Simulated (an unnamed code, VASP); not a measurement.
## AgBr: VASP beside the unnamed code

```xyz
2
Lattice="0.0000 2.8371 2.8371 2.8371 0.0000 2.8371 2.8371 2.8371 0.0000" Properties=species:S:1:pos:R:3 pbc="T T T"
Ag    2.8371    2.8371    2.8371
Br    0.0000    0.0000    0.0000
```

Alike in both runs: task single point; functional PBE; k mesh 7 × 7 × 7; occupations fermi-dirac, width 0.005 eV; no spin polarisation.

|  | VASP | unnamed code |
| --- | --- | --- |
| version | VASP 6.6.1 | unnamed code |
| potentials or method | VASP PAW PBE potentials, release 64 (Ag, Br), cutoff 500 eV | all-electron LAPW, scalar-relativistic |

VASP gave:

```
gap on the k mesh at the Fermi level (eV) : 0.75
pressure (GPa)                            : 4.2
```

Question: Estimate the unnamed code's values.

Answer: gap on the k mesh at the Fermi level (eV): 0.75; pressure (GPa): 4.3.

The unnamed code ran all-electron here, and VASP with PAW potentials.

Time and hardware:

|  | VASP | unnamed code |
| --- | --- | --- |
| wall time | not given | 7.3 s |
| run on | 1 core | 1 thread |
| processor | Intel Xeon 6975P-C (Granite Rapids) | Arm Neoverse V1 |
| launch command | `mpirun -np 1 vasp_std > vasp.out` | `dft run input.yaml --threads 1 --pin off --max-ram 2048MiB --backend cpu --events-out ev --progress --plain --runs-dir out` |

Each time is that of a single run on a shared host, so it is rough. A time includes anything else that the run computed. The unnamed code was a development build.
